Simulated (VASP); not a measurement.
# P (Pm-3m) in VASP: relaxation of cell and atoms with PBEsol+D4

Aim: the relaxation of cell and atoms of P with PBEsol+D4.

All numbers are computed with VASP 6.6.1; they aren't measurements. Logs are shortened: lines on timing, memory, paths and dates and some standing lists are left out, and cuts for length are marked.

### Step 1. The cell of the first run

The structure is cubic, space group Pm-3m (No. 221). The conventional cell has a = 2.361 Å, b = 2.361 Å, c = 2.361 Å, α = 90.00°, β = 90.00°, γ = 90.00°. P (site symmetry m-3m) has 6 P at 2.36 Å within 3.1 Å.

This isn't the form of P at room conditions, which is orthorhombic.

### Step 2. Relaxation of cell and atoms, PBEsol+D4, target pressure 3 GPa, at which the enthalpy is minimised

Contents of INCAR:

```
PREC     = Accurate       # precision mode
ENCUT    = 500            # plane-wave cutoff, eV
EDIFF    = 1E-7           # SCF threshold, eV
ISMEAR   = 0              # smearing method
SIGMA    = 0.1            # smearing width, eV
LREAL    = False          # projectors in reciprocal space
LASPH    = True           # aspherical terms in the spheres
NELM     = 120            # most SCF steps
ALGO     = Normal         # electronic algorithm
ISIF     = 3              # what is computed and relaxed
LWAVE    = False          # write WAVECAR
LCHARG   = False          # write CHGCAR
GGA      = PS             # functional
IVDW     = 13             # dispersion correction
IBRION   = 2              # ionic algorithm
NSW      = 70             # ionic steps
EDIFFG   = -0.004         # ionic threshold
PSTRESS  = 30.0         
GGA_COMPAT= False        
NELMIN   = 4
```

Contents of KPOINTS:

```
regular mesh
0
Gamma
  18 18 18
```

Contents of POSCAR:

```
P
1.0
    2.3611905547      0.0000000000      0.0000000000
    0.0000000000      2.3611905547      0.0000000000
    0.0000000000      0.0000000000      2.3611905547
P
1
Direct
    0.0000000000      0.0000000000      0.0000000000
```

Potentials or basis: VASP PAW PBE potentials, release 64 (P).

On the command line:

```console
$ cat potpaw_PBE.64/P/POTCAR > POTCAR
$ mpirun -np 1 vasp_std > vasp.out
```

OUTCAR:

```text
PREC = Accurate
   ENCUT = 500
   EDIFF = 1E-7
   ISMEAR = 0
   LREAL = False
   LASPH = True
   NELM = 120
   ISIF = 3
   GGA = PS
   IVDW = 13
   IBRION = 2
   NSW = 70
   EDIFFG = -0.004
   PSTRESS = 30.0
   NELMIN = 4

 ion  position               nearest neighbor table
   1  0.000  0.000  0.000-

  LATTYP: Found a simple cubic cell.
 ALAT       =     2.3611905547

  Lattice vectors:

 A1 = (   2.3611905547,   0.0000000000,   0.0000000000)
 A2 = (   0.0000000000,   2.3611905547,   0.0000000000)
 A3 = (   0.0000000000,   0.0000000000,   2.3611905547)

Analysis of symmetry for initial positions (statically):
=====================================================================
 Subroutine PRICEL returns:
 Original cell was already a primitive cell.

 Routine SETGRP: Setting up the symmetry group for a
 simple cubic supercell.

 Subroutine GETGRP returns: Found 48 space group operations
 (whereof 48 operations were pure point group operations)
 out of a pool of 48 trial point group operations.

The static configuration has the point symmetry O_h .

Analysis of symmetry for dynamics (positions and initial velocities):
=====================================================================
 Subroutine PRICEL returns:
 Original cell was already a primitive cell.

 Routine SETGRP: Setting up the symmetry group for a
 simple cubic supercell.

 Subroutine GETGRP returns: Found 48 space group operations
 (whereof 48 operations were pure point group operations)
 out of a pool of 48 trial point group operations.

The dynamic configuration has the point symmetry O_h .

 Subroutine INISYM returns: Found 48 space group operations
 (whereof 48 operations are pure point group operations),
 and found     1 'primitive' translations

----------------------------------------------------------------------------------------

                                     Primitive cell

  volume of cell :      13.1642

  direct lattice vectors                    reciprocal lattice vectors
     2.361190555  0.000000000  0.000000000     0.423515162  0.000000000  0.000000000
     0.000000000  2.361190555  0.000000000     0.000000000  0.423515162  0.000000000
     0.000000000  0.000000000  2.361190555     0.000000000  0.000000000  0.423515162

  length of vectors
     2.361190555  2.361190555  2.361190555     0.423515162  0.423515162  0.423515162

  position of ions in fractional coordinates (direct lattice)
     0.000000000  0.000000000  0.000000000

  ion indices of the primitive-cell ions
   primitive index   ion index
                 1           1

----------------------------------------------------------------------------------------

 KPOINTS: regular mesh

Automatic generation of k-mesh.
 Grid dimensions read from file:
 generate k-points for:   18   18   18

 Generating k-lattice:

  Cartesian coordinates                     Fractional coordinates (reciprocal lattice)
     0.023528620  0.000000000  0.000000000     0.055555556  0.000000000  0.000000000
     0.000000000  0.023528620  0.000000000     0.000000000  0.055555556  0.000000000
     0.000000000  0.000000000  0.023528620     0.000000000  0.000000000  0.055555556

  Length of vectors
     0.023528620  0.023528620  0.023528620

  Shift w.r.t. Gamma in fractional coordinates (k-lattice)
     0.000000000  0.000000000  0.000000000

 Subroutine IBZKPT returns following result:
 ===========================================

 Found    220 irreducible k-points:

 Following reciprocal coordinates:
            Coordinates               Weight
  0.000000  0.000000  0.000000      1.000000
  0.055556  0.000000  0.000000      6.000000
  0.111111  0.000000  0.000000      6.000000
  0.166667  0.000000  0.000000      6.000000
  0.222222  0.000000  0.000000      6.000000
  0.277778  0.000000  0.000000      6.000000
[... 16 lines left out ...]
  0.277778  0.111111  0.000000     24.000000
  0.333333  0.111111  0.000000     24.000000
 [... further k-points ...]
   k-points           NKPTS =    220   k-points in BZ     NKDIM =    220   number of bands    NBANDS=      6
   number of dos      NEDOS =    301   number of ions     NIONS =      1
   total plane-waves  NPLWV =   5832
   dimension x,y,z NGX =    18 NGY =   18 NGZ =   18
   dimension x,y,z NGXF=    36 NGYF=   36 NGZF=   36
   ions per type =               1
   NGX,Y,Z   is equivalent  to a cutoff of  12.67, 12.67, 12.67 a.u.
   NGXF,Y,Z  is equivalent  to a cutoff of  25.35, 25.35, 25.35 a.u.
 SYSTEM =  unknown system
   PREC   = accura    normal or accurate (medium, high low for compatibility)
   ISTART =      0    job   : 0-new  1-cont  2-samecut
   ICHARG =      2    charge: 1-file 2-atom 10-const
   ISPIN  =      1    spin polarized calculation?
   LNONCOLLINEAR =      F non collinear calculations
   LSORBIT =      F    spin-orbit coupling
   LASPH  =      T    aspherical Exc in radial PAW
   ENCUT  =  500.0 eV  36.75 Ry    6.06 a.u.   4.30  4.30  4.30*2*pi/ulx,y,z
   NELM   =    120;   NELMIN=  4; NELMDL= -5     # of ELM steps
   EDIFF  = 0.1E-06   stopping-criterion for ELM
   LREAL  =      F    real-space projection
   EDIFFG = -.4E-02   stopping-criterion for IOM
   NSW    =     70    number of steps for IOM
   IBRION =      2    ionic relax: 0-MD 1-quasi-New 2-CG
   NFREE  =      1    steps in history (QN), initial steepest desc. (CG)
   ISIF   =      3    stress and relaxation
   ISYM   =      2    0-nonsym 1-usesym 2-fastsym
   POTIM  = 0.5000    time-step for ionic-motion
   TEBEG  =    0.0;   TEEND  =   0.0 temperature during run
   PSTRESS=   30.0 pullay stress
   NELECT =       5.0000    total number of electrons
   NUPDOWN=      -1.0000    fix difference up-down
   EMIN   =  10.00;   EMAX   =-10.00  energy-range for DOS
   EFERMI =   0.00;   METHOD = LEGACY
   ISMEAR =     0;   SIGMA  =   0.10  broadening in eV -4-tet -1-fermi 0-gaus
   EFERMI_NEDOS =   21; number of points for ismear=-14 and -15
   IALGO  =     38    algorithm
   IMIX   =      4    mixing-type and parameters
     AMIX     =   0.40;   BMIX     =  1.00
     AMIX_MAG =   1.60;   BMIX_MAG =  1.00
  volume/ion in A,a.u.               =      13.16        88.84
  Fermi-wavevector in a.u.,A,eV,Ry     =   1.185588  2.240436 19.124606  1.405619
  Thomas-Fermi vector in A             =   2.321779
   LORBIT       =      0    0 simple, 1 ext, 2 COOP (PROOUT), +10 PAW based schemes
   GGA     = PS    functional components
   LHFCALC =     F    Hartree Fock is set to
   AEXX    =    0.0000 exact exchange contribution
   IVDW    =    13    specifies the selected vdW correction
   LEPSILON=     F    determine dielectric tensor
   LRPA    =     F    only Hartree local field effects (RPA)
 conjugate gradient relaxation of ions
 non-spin polarized calculation
 Gauss-broadening in eV      SIGMA  =   0.10
  energy-cutoff  :      500.00
  volume of cell :       13.16
 maximum number of plane-waves:       356
 NGX is ok and might be reduce to    18

--------------------------------------- Ionic step        1  -------------------------------------------

 number of electron       5.0000002 magnetization

 Free energy of the ion-electron system (eV)
  ---------------------------------------------------
  ext. energy  EPLUGINS =         0.00000000
  ---------------------------------------------------
  free energy    TOTEN  =        -5.73207422 eV

  energy without entropy =       -5.73054683  energy(sigma->0) =       -5.73131052

------------------------ aborting loop because EDIFF is reached ----------------------------------------

  DFT-D4 for vdW energy calculation

  Edisp (eV):   -0.31139

  FORCE on cell =-STRESS in cart. coord.  units (eV):
  Direction    XX          YY          ZZ          XY          YZ          ZX
  --------------------------------------------------------------------------------------
  -------------------------------------------------------------------------------------
  Total       0.62545     0.62545     0.62545    -0.00000    -0.00000     0.00000
  in kB      76.12161    76.12161    76.12161    -0.00000    -0.00000     0.00000
  external pressure =       46.12 kB  Pullay stress =       30.00 kB

 VOLUME and BASIS-vectors are now :
 -----------------------------------------------------------------------------
  energy-cutoff  :      500.00
  volume of cell :       13.16
      direct lattice vectors                 reciprocal lattice vectors
     2.361190555  0.000000000  0.000000000     0.423515162  0.000000000  0.000000000
     0.000000000  2.361190555  0.000000000     0.000000000  0.423515162  0.000000000
     0.000000000  0.000000000  2.361190555     0.000000000  0.000000000  0.423515162
[... 48 lines left out ...]
  FREE ENERGIE OF THE ION-ELECTRON SYSTEM (eV)
  ---------------------------------------------------
  free  energy   TOTEN  =        -6.0587109596 eV

  energy  without entropy=       -6.0568689038  energy(sigma->0) =       -6.05778993

  enthalpy is  TOTEN    =        -5.7984508028 eV   P V=        0.2602601568

--------------------------------------- Ionic step        3  -------------------------------------------

 number of electron       4.9999999 magnetization

 Free energy of the ion-electron system (eV)
  ---------------------------------------------------
  ext. energy  EPLUGINS =         0.00000000
  ---------------------------------------------------
  free energy    TOTEN  =        -5.75288630 eV

  energy without entropy =       -5.75120262  energy(sigma->0) =       -5.75204446

 E-fermi :  10.5645     XC(G=0): -11.6912

 val. band max:       10.5414730722   @ k =   0.5000   0.2778   0.1111
 cond. band min:      10.6151060420   @ k =   0.1667   0.1111   0.1111
 fundamental gap:      0.0736329697
 Fermi energy:        10.5644541299

 k-point     1 :       0.0000    0.0000    0.0000
  band No.  band energies     occupation
      1      -6.6224      2.00000
      2      16.0545      0.00000
      3      16.0545      0.00000
      4      16.0545      0.00000
      5      17.3825      0.00000
      6      17.3825      0.00000

 k-point     2 :       0.0556    0.0000    0.0000
  band No.  band energies     occupation
      1      -6.5476      2.00000
      2      14.4563      0.00000
      3      16.1143      0.00000
      4      16.1143      0.00000
      5      17.4425      0.00000
      6      18.8896      0.00000
[... 181 lines left out ...]
 k-point    23 :       0.2778    0.1111    0.0000
  band No.  band energies     occupation
      1      -4.4903      2.00000
      2       6.6514      2.00000
      3      14.0433      0.00000
      4      17.7057      0.00000
      5      20.9832      0.00000
      6      25.2619      0.00000

 k-point    24 :       0.3333    0.1111    0.0000
  band No.  band energies     occupation
      1      -3.7175      2.00000
      2       4.9266      2.00000
      3      14.6217      0.00000
      4      18.2536      0.00000
      5      21.4998      0.00000
      6      24.3397      0.00000

 [... further k-points ...]

------------------------ aborting loop because EDIFF is reached ----------------------------------------

  DFT-D4 for vdW energy calculation

  Edisp (eV):   -0.30315

  FORCE on cell =-STRESS in cart. coord.  units (eV):
  Direction    XX          YY          ZZ          XY          YZ          ZX
  --------------------------------------------------------------------------------------
  -------------------------------------------------------------------------------------
  Total       0.25078     0.25078     0.25078     0.00000     0.00000     0.00000
  in kB      29.64971    29.64971    29.64971     0.00000     0.00000     0.00000
  external pressure =       -0.35 kB  Pullay stress =       30.00 kB

 VOLUME and BASIS-vectors are now :
 -----------------------------------------------------------------------------
  energy-cutoff  :      500.00
  volume of cell :       13.55
      direct lattice vectors                 reciprocal lattice vectors
     2.384105833 -0.000000000  0.000000000     0.419444467  0.000000000 -0.000000000
    -0.000000000  2.384105833 -0.000000000     0.000000000  0.419444467  0.000000000
     0.000000000 -0.000000000  2.384105833    -0.000000000  0.000000000  0.419444467

 POSITION                                       TOTAL-FORCE (eV/Angst)
 -----------------------------------------------------------------------------------
      0.00000      0.00000      0.00000        -0.000000      0.000000      0.000000
 -----------------------------------------------------------------------------------
    total drift:                               -0.000000      0.000000      0.000000

  FREE ENERGIE OF THE ION-ELECTRON SYSTEM (eV)
  ---------------------------------------------------
  free  energy   TOTEN  =        -6.0560364416 eV

  energy  without entropy=       -6.0543527621  energy(sigma->0) =       -6.05519460

  enthalpy is  TOTEN    =        -5.8022974188 eV   P V=        0.2537390228

 reached required accuracy - stopping structural energy minimisation
```

Wall time 38 s (1 thread of Intel Xeon 8481C, shared host); peak memory 0.12 GiB.

Results:

- Free energy: -6.0560 eV
- Relaxed volume: 13.55 Å³/atom
- Relaxed cell: a = 2.384 Å, b = 2.384 Å, c = 2.384 Å, α = 90.00°, β = 90.00°, γ = 90.00°
- Space group after relaxing (to 0.1 Å): Pm-3m (No. 221)
- Energy change on relaxing (the run minimises the enthalpy): -12.6 meV/atom
- Ionic steps: 3
- Pressure after relaxing: 3.0 GPa
- Band gap on the k mesh: zero (an odd number of electrons rules out a gap without spin polarisation)
- Dispersion energy per atom: -0.303 eV

Step by step:
| step | energy change (eV) | largest force (eV/Å) | pressure (GPa) | volume (Å³) |
| --- | --- | --- | --- | --- |
| 1 | 0.0000 | 0.0000 | 7.61 | 13.16 |
| 2 | -0.0153 | 0.0000 | -0.46 | 13.90 |
| 3 | -0.0126 | 0.0000 | 2.96 | 13.55 |

Final structure:
```
CELL_PARAMETERS angstrom
2.38411 0.00000 0.00000
0.00000 2.38411 0.00000
0.00000 0.00000 2.38411
ATOMIC_POSITIONS crystal
P 0.00000 0.00000 0.00000
```

Levels at points of the mesh, in eV from the Fermi level:
```
           k point  band 1  band 2  band 3  band 4  band 5  band 6
(0.00, 0.00, 0.00)  -17.19    5.49    5.49    5.49    6.82    6.82
(0.50, 0.00, 0.00)  -12.46   -9.27    8.64    8.64    9.58   14.75
(0.50, 0.50, 0.00)   -7.29   -5.56   -5.56    0.51   11.57   17.50
(0.50, 0.50, 0.50)   -2.17   -2.17   -2.17   -0.69    4.47    4.47
```

Caveat: the cell is relaxed towards a set pressure, so the run minimises the enthalpy, not the energy; the PAW data sets were made with another functional, which shifts forces and pressure a little; an odd number of electrons without spin polarisation forces a metal; a magnetic or distorted state may lie lower.

The gap in the log of VASP goes by the Fermi energy; the results here count the filled bands.